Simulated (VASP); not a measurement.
# Na (Im-3m) in VASP: single point with PBE

Aim: the single point of Na with PBE.

Everything below comes from runs of VASP 6.6.1. Logs are shortened: lines on timing, memory, paths and dates and some standing lists are left out, and cuts for length are marked.

## Step 1: The cell of the first run

The structure is cubic, space group Im-3m (No. 229). The conventional cell has a = 4.200 Å, b = 4.200 Å, c = 4.200 Å, α = 90.00°, β = 90.00°, γ = 90.00°. Within 4.8 Å of Na (site symmetry m-3m) lie 14 Na at 3.64 to 4.20 Å.

## Step 2: Single point, PBE

INCAR reads:

```
  PREC = Accurate
  ENCUT = 1130
  EDIFF = 1E-6
  ISMEAR = -1
  SIGMA = 0.1
  LREAL = False
  LASPH = True
  NELM = 120
  ALGO = Normal
  ISIF = 2
  LWAVE = False
  LCHARG = True
  GGA = PE
  LELF = True
  LVHAR = True
  NBANDS = 10
  GGA_COMPAT = False
```

KPOINTS reads:

```
regular mesh
0
Gamma
  12 12 12
```

POSCAR reads:

```
Na
1.0
   -2.1000000000      2.1000000000      2.1000000000
    2.1000000000     -2.1000000000      2.1000000000
    2.1000000000      2.1000000000     -2.1000000000
Na
1
Direct
    0.0000000000      0.0000000000      0.0000000000
```

Potentials or basis: VASP PAW PBE potentials, release 64 (Na_sv).

Started as:

```
> cat potpaw_PBE.64/Na_sv/POTCAR > POTCAR
> mpirun -np 1 vasp_std > vasp.out
```

OUTCAR:

```text
PREC = Accurate
   ENCUT = 1130
   EDIFF = 1E-6
   ISMEAR = -1
   LREAL = False
   LASPH = True
   NELM = 120
   ISIF = 2
   GGA = PE

 ion  position               nearest neighbor table
   1  0.000  0.000  0.000-

  LATTYP: Found a body centered cubic cell.
 ALAT       =     4.2000000000

  Lattice vectors:

 A1 = (  -2.1000000000,   2.1000000000,   2.1000000000)
 A2 = (   2.1000000000,  -2.1000000000,   2.1000000000)
 A3 = (   2.1000000000,   2.1000000000,  -2.1000000000)

Analysis of symmetry for initial positions (statically):
=====================================================================
 Subroutine PRICEL returns:
 Original cell was already a primitive cell.

 Routine SETGRP: Setting up the symmetry group for a
 body centered cubic supercell.

 Subroutine GETGRP returns: Found 48 space group operations
 (whereof 48 operations were pure point group operations)
 out of a pool of 48 trial point group operations.

The static configuration has the point symmetry O_h .

Analysis of symmetry for dynamics (positions and initial velocities):
=====================================================================
 Subroutine PRICEL returns:
 Original cell was already a primitive cell.

 Routine SETGRP: Setting up the symmetry group for a
 body centered cubic supercell.

 Subroutine GETGRP returns: Found 48 space group operations
 (whereof 48 operations were pure point group operations)
 out of a pool of 48 trial point group operations.

The dynamic configuration has the point symmetry O_h .

 Subroutine INISYM returns: Found 48 space group operations
 (whereof 48 operations are pure point group operations),
 and found     1 'primitive' translations

----------------------------------------------------------------------------------------

                                     Primitive cell

  volume of cell :      37.0440

  direct lattice vectors                    reciprocal lattice vectors
    -2.100000000  2.100000000  2.100000000     0.000000000  0.238095238  0.238095238
     2.100000000 -2.100000000  2.100000000     0.238095238  0.000000000  0.238095238
     2.100000000  2.100000000 -2.100000000     0.238095238  0.238095238  0.000000000

  length of vectors
     3.637306696  3.637306696  3.637306696     0.336717515  0.336717515  0.336717515

  position of ions in fractional coordinates (direct lattice)
     0.000000000  0.000000000  0.000000000

  ion indices of the primitive-cell ions
   primitive index   ion index
                 1           1

----------------------------------------------------------------------------------------

 KPOINTS: regular mesh

Automatic generation of k-mesh.
 Grid dimensions read from file:
 generate k-points for:   12   12   12

 Generating k-lattice:

  Cartesian coordinates                     Fractional coordinates (reciprocal lattice)
     0.000000000  0.019841270  0.019841270     0.083333333  0.000000000  0.000000000
     0.019841270  0.000000000  0.019841270     0.000000000  0.083333333  0.000000000
     0.019841270  0.019841270  0.000000000     0.000000000  0.000000000  0.083333333

  Length of vectors
     0.028059793  0.028059793  0.028059793

  Shift w.r.t. Gamma in fractional coordinates (k-lattice)
     0.000000000  0.000000000  0.000000000

 Subroutine IBZKPT returns following result:
 ===========================================

 Found     72 irreducible k-points:

 Following reciprocal coordinates:
            Coordinates               Weight
  0.000000  0.000000  0.000000      1.000000
  0.083333  0.000000  0.000000     12.000000
  0.166667  0.000000  0.000000     12.000000
  0.250000  0.000000  0.000000     12.000000
  0.333333  0.000000  0.000000     12.000000
  0.416667  0.000000  0.000000     12.000000
[... 16 lines left out ...]
  0.333333  0.083333  0.083333     24.000000
  0.416667  0.083333  0.083333     12.000000
 [... further k-points ...]
   k-points           NKPTS =     72   k-points in BZ     NKDIM =     72   number of bands    NBANDS=     10
   number of dos      NEDOS =    301   number of ions     NIONS =      1
   total plane-waves  NPLWV =  64000
   dimension x,y,z NGX =    40 NGY =   40 NGZ =   40
   dimension x,y,z NGXF=    80 NGYF=   80 NGZF=   80
   ions per type =               1
   NGX,Y,Z   is equivalent  to a cutoff of  18.28, 18.28, 18.28 a.u.
   NGXF,Y,Z  is equivalent  to a cutoff of  36.56, 36.56, 36.56 a.u.
 SYSTEM =  unknown system
   PREC   = accura    normal or accurate (medium, high low for compatibility)
   ISTART =      0    job   : 0-new  1-cont  2-samecut
   ICHARG =      2    charge: 1-file 2-atom 10-const
   ISPIN  =      1    spin polarized calculation?
   LNONCOLLINEAR =      F non collinear calculations
   LSORBIT =      F    spin-orbit coupling
   LASPH  =      T    aspherical Exc in radial PAW
   ENCUT  = 1130.0 eV  83.05 Ry    9.11 a.u.   9.97  9.97  9.97*2*pi/ulx,y,z
   NELM   =    120;   NELMIN=  2; NELMDL= -5     # of ELM steps
   EDIFF  = 0.1E-05   stopping-criterion for ELM
   LREAL  =      F    real-space projection
   EDIFFG = 0.1E-04   stopping-criterion for IOM
   NSW    =      0    number of steps for IOM
   IBRION =     -1    ionic relax: 0-MD 1-quasi-New 2-CG
   NFREE  =      0    steps in history (QN), initial steepest desc. (CG)
   ISIF   =      2    stress and relaxation
   ISYM   =      2    0-nonsym 1-usesym 2-fastsym
   POTIM  = 0.5000    time-step for ionic-motion
   TEBEG  =    0.0;   TEEND  =   0.0 temperature during run
   PSTRESS=    0.0 pullay stress
   NELECT =       9.0000    total number of electrons
   NUPDOWN=      -1.0000    fix difference up-down
   EMIN   =  10.00;   EMAX   =-10.00  energy-range for DOS
   EFERMI =   0.00;   METHOD = LEGACY
   ISMEAR =    -1;   SIGMA  =   0.10  broadening in eV -4-tet -1-fermi 0-gaus
   EFERMI_NEDOS =   21; number of points for ismear=-14 and -15
   IALGO  =     38    algorithm
   IMIX   =      4    mixing-type and parameters
     AMIX     =   0.40;   BMIX     =  1.00
     AMIX_MAG =   1.60;   BMIX_MAG =  1.00
  volume/ion in A,a.u.               =      37.04       249.99
  Fermi-wavevector in a.u.,A,eV,Ry     =   1.021527  1.930405 14.197907  1.043517
  Thomas-Fermi vector in A             =   2.155156
   LORBIT       =      0    0 simple, 1 ext, 2 COOP (PROOUT), +10 PAW based schemes
   GGA     = PE    functional components
   LHFCALC =     F    Hartree Fock is set to
   AEXX    =    0.0000 exact exchange contribution
   IVDW    =     0    specifies the selected vdW correction
   LEPSILON=     F    determine dielectric tensor
   LRPA    =     F    only Hartree local field effects (RPA)
 non-spin polarized calculation
  energy-cutoff  :     1130.00
  volume of cell :       37.04
 maximum number of plane-waves:      3252
   NGX = 19   NGY = 19   NGZ = 19

 number of electron       9.0000004 magnetization

 Free energy of the ion-electron system (eV)
  ---------------------------------------------------
  ext. energy  EPLUGINS =         0.00000000
  ---------------------------------------------------
  free energy    TOTEN  =        -1.32249028 eV

  energy without entropy =       -1.30547820  energy(sigma->0) =       -1.31398424

 E-fermi :   0.5758     XC(G=0):  -6.4560

 val. band max:        0.5263076156   @ k =  -0.3333   0.4167   0.1667
 cond. band min:       0.6383281861   @ k =   0.3333   0.1667   0.0000
 fundamental gap:      0.1120205705
 Fermi energy:         0.5758319714

 k-point     1 :       0.0000    0.0000    0.0000
  band No.  band energies     occupation
      1     -52.4037      2.00000
      2     -24.3068      2.00000
      3     -24.3068      2.00000
      4     -24.3068      2.00000
      5      -2.6814      2.00000
      6      12.3833      0.00000
      7      12.3833      0.00000
      8      12.3833      0.00000
      9      13.3658      0.00000
     10      13.3659      0.00000

 k-point     2 :       0.0833    0.0000    0.0000
  band No.  band energies     occupation
      1     -52.4036      2.00000
      2     -24.3093      2.00000
      3     -24.3076      2.00000
      4     -24.3068      2.00000
      5      -2.5590      2.00000
      6      10.8574      0.00000
      7      11.6481      0.00000
      8      11.9204      0.00000
      9      12.4764      0.00000
     10      12.8021      0.00000

 k-point     3 :       0.1667    0.0000    0.0000
  band No.  band energies     occupation
      1     -52.4032      2.00000
      2     -24.3159      2.00000
      3     -24.3099      2.00000
      4     -24.3068      2.00000
      5      -2.1937      2.00000
      6       8.6734      0.00000
      7      10.6721      0.00000
      8      11.1957      0.00000
      9      11.5409      0.00000
     10      12.4084      0.00000

 k-point     4 :       0.2500    0.0000    0.0000
  band No.  band energies     occupation
      1     -52.4027      2.00000
      2     -24.3249      2.00000
      3     -24.3130      2.00000
      4     -24.3068      2.00000
      5      -1.5904      2.00000
      6       6.6252      0.00000
      7       9.8748      0.00000
      8      10.5787      0.00000
      9      10.8067      0.00000
     10      11.8843      0.00000
[... 222 lines left out ...]
 k-point    22 :       0.2500    0.0833    0.0833
  band No.  band energies     occupation
      1     -52.4022      2.00000
      2     -24.3341      2.00000
      3     -24.3159      2.00000
      4     -24.3089      2.00000
      5      -0.5215      1.99997
      6       4.9489      0.00000
      7       7.2804      0.00000
      8       8.3794      0.00000
      9      12.7521      0.00000
     10      13.4286      0.00000

 k-point    23 :       0.3333    0.0833    0.0833
  band No.  band energies     occupation
      1     -52.4018      2.00000
      2     -24.3384      2.00000
      3     -24.3191      2.00000
      4     -24.3090      2.00000
      5       0.5235      1.25607
      6       3.3020      0.00000
      7       6.9455      0.00000
      8       8.0417      0.00000
      9      12.4331      0.00000
     10      13.2088      0.00000

 k-point    24 :       0.4167    0.0833    0.0833
  band No.  band energies     occupation
      1     -52.4017      2.00000
      2     -24.3399      2.00000
      3     -24.3203      2.00000
      4     -24.3090      2.00000
      5       1.5730      0.00009
      6       2.0506      0.00000
      7       6.8339      0.00000
      8       7.9291      0.00000
      9      12.3257      0.00000
     10      13.1275      0.00000

 [... further k-points ...]

------------------------ aborting loop because EDIFF is reached ----------------------------------------

  FORCE on cell =-STRESS in cart. coord.  units (eV):
  Direction    XX          YY          ZZ          XY          YZ          ZX
  --------------------------------------------------------------------------------------
  -------------------------------------------------------------------------------------
  Total       -0.0605026     -0.0605026     -0.0605026      0.0000000      0.0000000      0.0000000
  in kB       -2.6167786     -2.6167786     -2.6167786      0.0000000      0.0000000      0.0000000
  external PRESSURE =      -2.6167786 kB  Pullay stress =       0.0000000 kB

 VOLUME and BASIS-vectors are now :
 -----------------------------------------------------------------------------
  energy-cutoff  :     1130.00
  volume of cell :       37.04
      direct lattice vectors                 reciprocal lattice vectors
    -2.100000000  2.100000000  2.100000000     0.000000000  0.238095238  0.238095238
     2.100000000 -2.100000000  2.100000000     0.238095238  0.000000000  0.238095238
     2.100000000  2.100000000 -2.100000000     0.238095238  0.238095238  0.000000000

 POSITION                                       TOTAL-FORCE (eV/Angst)
 -----------------------------------------------------------------------------------
      0.00000      0.00000      0.00000         0.000000      0.000000     -0.000000
 -----------------------------------------------------------------------------------
    total drift:                                0.000000      0.000000     -0.000000

  FREE ENERGIE OF THE ION-ELECTRON SYSTEM (eV)
  ---------------------------------------------------
  free  energy   TOTEN  =        -1.3224902777 eV

  energy  without entropy=       -1.3054782015  energy(sigma->0) =       -1.31398424
```

It took 49 s on 1 thread of Intel Xeon Platinum 8488C (Sapphire Rapids), shared host; peak memory 0.25 GiB.

What came out:

| Property | Result |
| --- | --- |
| Free energy | -1.3225 eV |
| Pressure | -0.3 GPa |
| Band gap on the k mesh | zero (an odd number of electrons rules out a gap without spin polarisation) |

Levels at points of the mesh, in eV from the Fermi level:
```csv
k point,band 2,band 3,band 4,band 5,band 6,band 7
"(0.00, 0.00, 0.00)",-24.88,-24.88,-24.88,-3.26,11.81,11.81
"(0.50, 0.00, 0.00)",-24.92,-24.89,-24.88,0.78,1.24,8.26
"(0.50, 0.50, 0.50)",-24.91,-24.91,-24.91,4.55,4.55,4.93
```

The gap in the log of VASP goes by the Fermi energy; the results here count the filled bands.